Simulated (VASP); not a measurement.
# Li2S (Fm-3m) in VASP: further runs, part 2 of 2

VASP 6.6.1. Earlier steps stand in the parts before.

## (3) Relaxation of cell and atoms, PBEsol, target pressure 15 GPa, at which the enthalpy is minimised

Contents of INCAR:

```
PREC = Accurate ; ENCUT = 750
EDIFF = 1E-7 ; ISMEAR = 0
SIGMA = 0.01 ; LREAL = False
LASPH = True ; NELM = 120
ALGO = Normal ; ISIF = 3
LWAVE = False ; LCHARG = False
GGA = PS ; IBRION = 2
NSW = 100 ; EDIFFG = -0.002
PSTRESS = 150.0 ; GGA_COMPAT = False
NELMIN = 4
```

Contents of KPOINTS:

```
regular mesh
0
Gamma
  8 8 8
```

Contents of POSCAR:

```
Li2S
1.0
    2.8273111141      2.8273111141      0.0000000000
   -2.8273111141      2.8273111141      0.0000000000
    0.0000000000      2.8273111141      2.8273111141
Li S
2 1
Direct
    0.2500000000      0.7500000000      0.5000000000
    0.7500000000      0.2500000000      0.5000000000
    0.0000000000      0.0000000000      0.0000000000
```

Potentials or basis: VASP PAW PBE potentials, release 64 (Li_sv, S).

Run with:

```bash
> cat potpaw_PBE.64/Li_sv/POTCAR potpaw_PBE.64/S/POTCAR > POTCAR
> mpirun -np 1 vasp_std > vasp.out
```

OUTCAR:

```text
PREC = Accurate
   ENCUT = 750
   EDIFF = 1E-7
   ISMEAR = 0
   LREAL = False
   LASPH = True
   NELM = 120
   ISIF = 3
   GGA = PS
   IBRION = 2
   NSW = 100
   EDIFFG = -0.002
   PSTRESS = 150.0
   NELMIN = 4

 ion  position               nearest neighbor table
   1  0.250  0.750  0.500-   3 2.45   3 2.45   3 2.45   3 2.45
   2  0.750  0.250  0.500-   3 2.45   3 2.45   3 2.45   3 2.45
   3  0.000  0.000  0.000-   2 2.45   1 2.45   1 2.45   2 2.45   1 2.45   2 2.45   2 2.45   1 2.45

  LATTYP: Found a face centered cubic cell.
 ALAT       =     5.6546222282

  Lattice vectors:

 A1 = (   0.0000000000,   2.8273111141,   2.8273111141)
 A2 = (   2.8273111141,   0.0000000000,   2.8273111141)
 A3 = (   2.8273111141,   2.8273111141,   0.0000000000)

Analysis of symmetry for initial positions (statically):
=====================================================================
 Subroutine PRICEL returns:
 Original cell was already a primitive cell.

 Routine SETGRP: Setting up the symmetry group for a
 face centered cubic supercell.

 Subroutine GETGRP returns: Found 48 space group operations
 (whereof 48 operations were pure point group operations)
 out of a pool of 48 trial point group operations.

The static configuration has the point symmetry O_h .

Analysis of symmetry for dynamics (positions and initial velocities):
=====================================================================
 Subroutine PRICEL returns:
 Original cell was already a primitive cell.

 Routine SETGRP: Setting up the symmetry group for a
 face centered cubic supercell.

 Subroutine GETGRP returns: Found 48 space group operations
 (whereof 48 operations were pure point group operations)
 out of a pool of 48 trial point group operations.

The dynamic configuration has the point symmetry O_h .

 Subroutine INISYM returns: Found 48 space group operations
 (whereof 48 operations are pure point group operations),
 and found     1 'primitive' translations

----------------------------------------------------------------------------------------

                                     Primitive cell

  volume of cell :      45.2013

  direct lattice vectors                    reciprocal lattice vectors
     2.827311114  2.827311114  0.000000000     0.176846473  0.176846473 -0.176846473
    -2.827311114  2.827311114  0.000000000    -0.176846473  0.176846473 -0.176846473
     0.000000000  2.827311114  2.827311114     0.000000000  0.000000000  0.353692947

  length of vectors
     3.998421723  3.998421723  3.998421723     0.306307077  0.306307077  0.353692947

  position of ions in fractional coordinates (direct lattice)
     0.250000000  0.750000000  0.500000000
     0.750000000  0.250000000  0.500000000
     0.000000000  0.000000000  0.000000000

  ion indices of the primitive-cell ions
   primitive index   ion index
                 1           1
                 2           2
                 3           3

----------------------------------------------------------------------------------------

[... 53 lines left out ...]
   total plane-waves  NPLWV =  46656
   dimension x,y,z NGX =    36 NGY =   36 NGZ =   36
   dimension x,y,z NGXF=    72 NGYF=   72 NGZF=   72
   ions per type =               2   1
   NGX,Y,Z   is equivalent  to a cutoff of  14.97, 14.97, 14.97 a.u.
   NGXF,Y,Z  is equivalent  to a cutoff of  29.94, 29.94, 29.94 a.u.
 SYSTEM =  unknown system
   PREC   = accura    normal or accurate (medium, high low for compatibility)
   ISTART =      0    job   : 0-new  1-cont  2-samecut
   ICHARG =      2    charge: 1-file 2-atom 10-const
   ISPIN  =      1    spin polarized calculation?
   LNONCOLLINEAR =      F non collinear calculations
   LSORBIT =      F    spin-orbit coupling
   LASPH  =      T    aspherical Exc in radial PAW
   ENCUT  =  750.0 eV  55.12 Ry    7.42 a.u.   8.93  8.93  8.93*2*pi/ulx,y,z
   NELM   =    120;   NELMIN=  4; NELMDL= -5     # of ELM steps
   EDIFF  = 0.1E-06   stopping-criterion for ELM
   LREAL  =      F    real-space projection
   EDIFFG = -.2E-02   stopping-criterion for IOM
   NSW    =    100    number of steps for IOM
   IBRION =      2    ionic relax: 0-MD 1-quasi-New 2-CG
   NFREE  =      1    steps in history (QN), initial steepest desc. (CG)
   ISIF   =      3    stress and relaxation
   ISYM   =      2    0-nonsym 1-usesym 2-fastsym
   POTIM  = 0.5000    time-step for ionic-motion
   TEBEG  =    0.0;   TEEND  =   0.0 temperature during run
   PSTRESS=  150.0 pullay stress
   NELECT =      12.0000    total number of electrons
   NUPDOWN=      -1.0000    fix difference up-down
   EMIN   =  10.00;   EMAX   =-10.00  energy-range for DOS
   EFERMI =   0.00;   METHOD = LEGACY
   ISMEAR =     0;   SIGMA  =   0.01  broadening in eV -4-tet -1-fermi 0-gaus
   EFERMI_NEDOS =   21; number of points for ismear=-14 and -15
   IALGO  =     38    algorithm
   IMIX   =      4    mixing-type and parameters
     AMIX     =   0.40;   BMIX     =  1.00
     AMIX_MAG =   1.60;   BMIX_MAG =  1.00
  volume/ion in A,a.u.               =      15.07       101.68
  Fermi-wavevector in a.u.,A,eV,Ry     =   1.052168  1.988309 15.062424  1.107057
  Thomas-Fermi vector in A             =   2.187240
   LORBIT       =      0    0 simple, 1 ext, 2 COOP (PROOUT), +10 PAW based schemes
   GGA     = PS    functional components
   LHFCALC =     F    Hartree Fock is set to
   AEXX    =    0.0000 exact exchange contribution
   IVDW    =     0    specifies the selected vdW correction
   LEPSILON=     F    determine dielectric tensor
   LRPA    =     F    only Hartree local field effects (RPA)
 conjugate gradient relaxation of ions
 non-spin polarized calculation
 Gauss-broadening in eV      SIGMA  =   0.01
  energy-cutoff  :      750.00
  volume of cell :       45.20
 maximum number of plane-waves:      2148
   NGX = 17   NGY = 17   NGZ = 17

--------------------------------------- Ionic step        1  -------------------------------------------

 number of electron      11.9999996 magnetization

 Free energy of the ion-electron system (eV)
  ---------------------------------------------------
  ext. energy  EPLUGINS =         0.00000000
  ---------------------------------------------------
  free energy    TOTEN  =       -12.37688597 eV

  energy without entropy =      -12.37688597  energy(sigma->0) =      -12.37688597

------------------------ aborting loop because EDIFF is reached ----------------------------------------

  FORCE on cell =-STRESS in cart. coord.  units (eV):
  Direction    XX          YY          ZZ          XY          YZ          ZX
  --------------------------------------------------------------------------------------
  -------------------------------------------------------------------------------------
  Total       -0.0030630     -0.0030630     -0.0030630     -0.0000000     -0.0000000      0.0000000
  in kB       -0.1085704     -0.1085704     -0.1085704     -0.0000000     -0.0000000      0.0000000
  external PRESSURE =    -150.1085704 kB  Pullay stress =     150.0000000 kB
[... 143 lines left out ...]
--------------------------------------- Ionic step        5  -------------------------------------------

 number of electron      11.9999997 magnetization

 Free energy of the ion-electron system (eV)
  ---------------------------------------------------
  ext. energy  EPLUGINS =         0.00000000
  ---------------------------------------------------
  free energy    TOTEN  =       -12.02209176 eV

  energy without entropy =      -12.02209176  energy(sigma->0) =      -12.02209176

 E-fermi :   3.2953     XC(G=0):  -9.6212

 val. band max:        3.1895422815   @ k =   0.0000   0.0000   0.0000
 cond. band min:       6.1294588802   @ k =   0.5000   0.5000   0.0000
 fundamental gap:      2.9399165987
 Fermi energy:         3.2952707413

 k-point     1 :       0.0000    0.0000    0.0000
  band No.  band energies     occupation
      1     -40.0105      2.00000
      2     -39.8932      2.00000
      3      -8.5992      2.00000
      4       3.1895      2.00000
      5       3.1895      2.00000
      6       3.1895      2.00000
      7       8.6845      0.00000
      8       9.3296      0.00000
      9       9.3296      0.00000
     10       9.3296      0.00000
[... 287 lines left out ...]
 k-point    24 :       0.5000    0.2500    0.1250
  band No.  band energies     occupation
      1     -39.9480      2.00000
      2     -39.9478      2.00000
      3      -7.8403      2.00000
      4      -0.3019      2.00000
      5       1.5048      2.00000
      6       1.8750      2.00000
      7       9.1467      0.00000
      8      10.4308      0.00000
      9      12.4714      0.00000
     10      13.1336      0.00000

 [... further k-points ...]

------------------------ aborting loop because EDIFF is reached ----------------------------------------

  FORCE on cell =-STRESS in cart. coord.  units (eV):
  Direction    XX          YY          ZZ          XY          YZ          ZX
  --------------------------------------------------------------------------------------
  -------------------------------------------------------------------------------------
  Total        3.3719315      3.3719315      3.3719315      0.0000000      0.0000000     -0.0000000
  in kB      149.7863627    149.7863627    149.7863627      0.0000000      0.0000000     -0.0000000
  external PRESSURE =      -0.2136373 kB  Pullay stress =     150.0000000 kB
[... 22 lines left out ...]
  energy  without entropy=      -12.0220917578  energy(sigma->0) =      -12.02209176

  enthalpy is  TOTEN    =        -8.6453509747 eV   P V=        3.3767407831

 reached required accuracy - stopping structural energy minimisation
```

OSZICAR:

```text
N       E                     dE             d eps       ncg     rms          rms(c)
DAV:   1     0.471671788956E+02    0.47167E+02   -0.68329E+03   580   0.149E+03
DAV:   2    -0.615759301792E+01   -0.53325E+02   -0.50815E+02   730   0.230E+02
DAV:   3    -0.123648763026E+02   -0.62073E+01   -0.61883E+01   968   0.626E+01
[... 45 lines left out ...]
DAV:   3    -0.120221011556E+02    0.81817E-04   -0.23424E-04   606   0.999E-02    0.457E-02
DAV:   4    -0.120220941182E+02    0.70374E-05   -0.13514E-05   922   0.276E-02    0.233E-02
DAV:   5    -0.120220915567E+02    0.25615E-05   -0.39336E-06   952   0.163E-02    0.706E-03
DAV:   6    -0.120220917636E+02   -0.20692E-06   -0.50278E-07   688   0.800E-03    0.161E-03
DAV:   7    -0.120220917578E+02    0.58340E-08   -0.37954E-08   312   0.216E-03
   5 F= -.86453510E+01 E0= -.86453510E+01  d E =-.153280E-03
```

Wall time 48 s (1 thread of AMD EPYC 9R45 (Zen 5), shared host); peak memory 0.18 GiB.

What came out:

```yaml
Free_energy: -12.0221 eV
Relaxed_volume: 12.02 Å³/atom
Relaxed_cell: a = 3.709 Å, b = 3.709 Å, c = 3.709 Å, α = 60.00°, β = 60.00°, γ = 90.00°
Space_group_after_relaxing_to_0.1_Å: Fm-3m (No. 225)
Energy_change_on_relaxing_the_run_minimises_the_enthalpy: +118.3 meV/atom
Ionic_steps: 5
Pressure_after_relaxing: 15.0 GPa
Band_gap_on_the_k_mesh: 2.94 eV (least direct gap 4.97 eV)
```

Step by step:
```tsv
step	energy change (eV)	largest force (eV/Å)	pressure (GPa)	volume (Å³)
1	0.0000	0.0000	-0.01	45.20
2	0.3089	0.0000	13.66	36.58
3	0.3525	0.0000	14.91	36.09
4	0.3684	0.0000	15.36	35.92
5	0.3548	0.0000	14.98	36.07
```

Final structure:
```xyz
3
Lattice="2.6224 2.6224 0.0000 -2.6224 2.6224 0.0000 0.0000 2.6224 2.6224" Properties=species:S:1:pos:R:3 pbc="T T T"
Li   -1.3112    3.9336    1.3112
Li    1.3112    3.9336    1.3112
S    -2.6224    2.6224    0.0000
```

Levels at points of the mesh, in eV from the valence-band top:
```
           k point  band 2  band 3  band 4  band 5  band 6  band 7  band 8  band 9  band 10
(0.00, 0.00, 0.00)  -43.08  -11.79    0.00    0.00    0.00    5.50    6.14    6.14     6.14
(0.50, 0.00, 0.00)  -43.14  -11.13   -3.85   -0.73   -0.73    6.49    6.49    7.24     9.47
(0.50, 0.50, 0.00)  -43.12  -10.95   -2.76   -2.03   -2.03    2.94    7.68   12.88    12.88
```

Caveat: the cell is relaxed towards a set pressure, so the run minimises the enthalpy, not the energy; the volume moved by over 15 % at a fixed basis, so the end points are rough; the PAW data sets were made with another functional, which shifts forces and pressure a little.
